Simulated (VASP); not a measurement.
P: single point with PBE

The system is P.

```
P
1.0
    -3.31043    0.00000    0.00000
     0.00000    0.00000   -4.55777
    -0.27576  -11.28544    0.37966
P
8
Direct
  0.92969 0.15659 0.84407
  0.47134 0.11494 0.34407
  0.97134 0.44238 0.34407
  0.42969 0.48403 0.84407
  0.94536 0.96836 0.65593
  0.48701 0.92671 0.15593
  0.98701 0.59927 0.15593
  0.44536 0.64092 0.65593
```

This cell differs from its parent crystal: the part above a cut slid along it.

- Program: VASP 6.6.1
- Task: single point
- Functional: PBE
- Potentials or basis: VASP PAW PBE potentials, release 64 (P)
- Cutoff: 520 eV
- k mesh: 10 × 7 × 3
- Occupations: gaussian, width 0.03 eV
- Spin: no spin polarisation
- Dipole correction: no
- Further INCAR settings: ALGO = Normal; EDIFF = 1e-07; NBANDS = 30

```
Pressure               : -0.3 GPa
Largest force          : 0.070 eV/Å
Band gap on the k mesh : 0.18 eV
```

Forces on the atoms (eV/Å):
```
P   -0.006  0.029 -0.028
P    0.003  0.034 -0.032
P    0.005  0.043  0.044
P   -0.004  0.056  0.041
P   -0.003 -0.034  0.032
P    0.006 -0.029  0.028
P    0.004 -0.056 -0.041
P   -0.005 -0.043 -0.044
```

Stress tensor (GPa, compression positive):
```
-0.30 -0.10  0.01
-0.10 -0.28 -0.03
 0.01 -0.03 -0.26
```

Levels at points of the mesh, in eV from the valence-band top:
```csv
k point,band 18,band 19,band 20,band 21,band 22,band 23
"(0.00, 0.00, 0.00)",-1.55,-0.91,0.00,0.18,0.86,1.11
"(0.50, 0.00, 0.00)",-2.67,-2.15,-2.13,0.67,0.69,0.90
```

It took 4.3 min on 1 thread of Intel(R) Xeon(R) 6975P-C (Granite Rapids), with other jobs on the host, peak memory 0.5 GiB.

Caveat: the cell differs from its parent crystal (the part above a cut slid along it). A k mesh can miss the band edges.
